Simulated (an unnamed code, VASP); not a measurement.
# C: VASP beside the unnamed code

```
C
1.0
     2.43400    0.00000    0.00000
    -1.21700    2.10791    0.00000
     0.00000    0.00000   11.67720
C
12
Direct
  0.00000 0.00000 0.18686
  0.00000 0.00000 0.68686
  0.00000 0.00000 0.31314
  0.00000 0.00000 0.81314
  0.33333 0.66667 0.52077
  0.66667 0.33333 0.02077
  0.33333 0.66667 0.97923
  0.66667 0.33333 0.47923
  0.33333 0.66667 0.64506
  0.66667 0.33333 0.14506
  0.33333 0.66667 0.85494
  0.66667 0.33333 0.35494
```

Alike in both runs: task single point; functional LDA; k mesh 12 × 12 × 2; occupations gaussian, width 0.05 eV; no spin polarisation.

|  | VASP | unnamed code |
| --- | --- | --- |
| version | VASP 6.6.1 | unnamed code |
| potentials or method | VASP PAW LDA potentials, release 64 (C), cutoff 520 eV | scalar-relativistic, plane waves, PAW |
| valence electrons in the cell | 48 | 48 |

```tsv
	VASP	unnamed code	unnamed code less VASP
gap on the k mesh at the Fermi level (eV)	4.48	4.49	+0.015
least direct gap on the mesh (eV)	5.31	5.31	+0.001
rms of the force components (eV/Å)	0.184	0.180	-0.0042
```

LDA's correlation is that of Perdew and Zunger in VASP and of Perdew and Wang (1992) in the unnamed code. Atom by atom the forces differ by 0.004 eV/Å (rms over components).

Run times:

|  | VASP | unnamed code |
| --- | --- | --- |
| wall time | not given | 5.8 s |
| run on | 1 core | 2 threads |
| processor | AMD EPYC 7R13 (Zen 3) | Arm Neoverse N1 |
| launch command | `mpirun -np 1 vasp_std > vasp.out` | `dft run input.yaml --threads 2 --pin off --max-ram 4096MiB --backend cpu --events-out ev --progress --plain --runs-dir out` |

Each time is that of a single run on a host shared with other jobs, which can slow it. A run may also have computed things that aren't shown. The unnamed code was a development build. These times show the scale of the cost.
